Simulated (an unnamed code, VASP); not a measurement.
## Ge: VASP beside the unnamed code

Contents of INCAR:

```
  ALGO = Fast
  EDIFF = 1E-6
  ENCUT = 520
  GGA = PE
  ISIF = 2
  ISMEAR = 0
  KPAR = 4
  LASPH = True
  LCHARG = True
  LREAL = False
  LVHAR = True
  LWAVE = False
  NBANDS = 66
  NELM = 80
  PREC = Accurate
  SIGMA = 0.15
```

KPOINTS

```
k-points
0
Gamma
  10 6 6
```

The input POSCAR:

```
Ge
1.0
   -4.0584862901      0.0000000000      0.0000000000
    0.0000000000      0.0000000000     -6.6930647500
    0.0000000000     -7.0295044562      0.0000000000
Ge
8
Direct
    0.0776151445      0.9372088633      0.3781444579
    0.5776151445      0.9372088633      0.8781444579
    0.4223848555      0.4372088633      0.1218555421
   -0.0776151445      0.4372088633      0.6218555421
   -0.0776151445      0.5627911367      0.2885222087
    0.4223848555      0.5627911367      0.7885222087
    0.5776151445      0.0627911367      0.2114777913
    0.0776151445      0.0627911367      0.7114777913
```

Input for the unnamed code:

```yaml
crystal:
  lattice:
    - [-4.0584862908, 0.0, 0.0]
    - [0.0, 0.0, -6.6930647484]
    - [0.0, -7.0295044574, 0.0]
  atoms:
    - { symbol: Ge, position: [0.0776151445, 0.9372088633, 0.3781444579] }
    - { symbol: Ge, position: [0.5776151445, 0.9372088633, 0.8781444579] }
    - { symbol: Ge, position: [0.4223848555, 0.4372088633, 0.1218555421] }
    - { symbol: Ge, position: [-0.0776151445, 0.4372088633, 0.6218555421] }
    - { symbol: Ge, position: [-0.0776151445, 0.5627911367, 0.2885222087] }
    - { symbol: Ge, position: [0.4223848555, 0.5627911367, 0.7885222087] }
    - { symbol: Ge, position: [0.5776151445, 0.0627911367, 0.2114777913] }
    - { symbol: Ge, position: [0.0776151445, 0.0627911367, 0.7114777913] }
basis:
  ecutwfc: 420
kpoints:
  mp_grid: { grid: [10, 6, 6] }
hamiltonian:
  xc: pbe
  pseudopotentials: { kind: paw, paw: { folder: soft_1 } }
scf:
  occupations: { method: gaussian, width: 0.15 }
output:
  forces: true
  stress: true
  eigenvalues: true
```

Change from the starting cell: mode 4 frozen in at -0.315 Å and mode 5 at -0.315 Å (largest displacements).

Alike in both runs: task single point; functional PBE; k mesh 10 × 6 × 6; occupations gaussian, width 0.15 eV; no spin polarisation.

|  | VASP | unnamed code |
| --- | --- | --- |
| version | VASP 6.6.1 | unnamed code |
| potentials or method | VASP PAW PBE potentials, release 64 (Ge_d) | scalar-relativistic, plane waves, PAW |
| plane-wave cutoff (eV) | 520 | 420 |
| valence electrons in the cell | 112 | 112 |

|  | VASP | unnamed code | unnamed code less VASP |
| --- | --- | --- | --- |
| gap on the k mesh at the Fermi level (eV) | none | none | - |
| pressure (GPa) | -0.9 | -0.9 | +0.06 |
| traceless stress, the component that is largest in VASP (GPa) | -1.83 | -1.85 | -0.019 |
| rms of the force components (eV/Å) | 0.368 | 0.368 | -0.0001 |

Atom by atom the forces differ by 0.001 eV/Å (rms over components). A gap of «none» marks a metal or a gap that the smearing closes. The functional is the same, so the differences come from potentials, cutoffs and numerics.

Run times:

- unnamed code: 56 s of wall time on 4 threads of an Arm Neoverse V1, started by `dft run input.yaml --threads 4 --pin off --max-ram 8192MiB --backend cpu --events-out ev --progress --plain --runs-dir out`.

Each time is that of a single run on a shared host, so it is rough. A run may also have computed things that aren't shown. The unnamed code was a development build. These times show the scale of the cost.
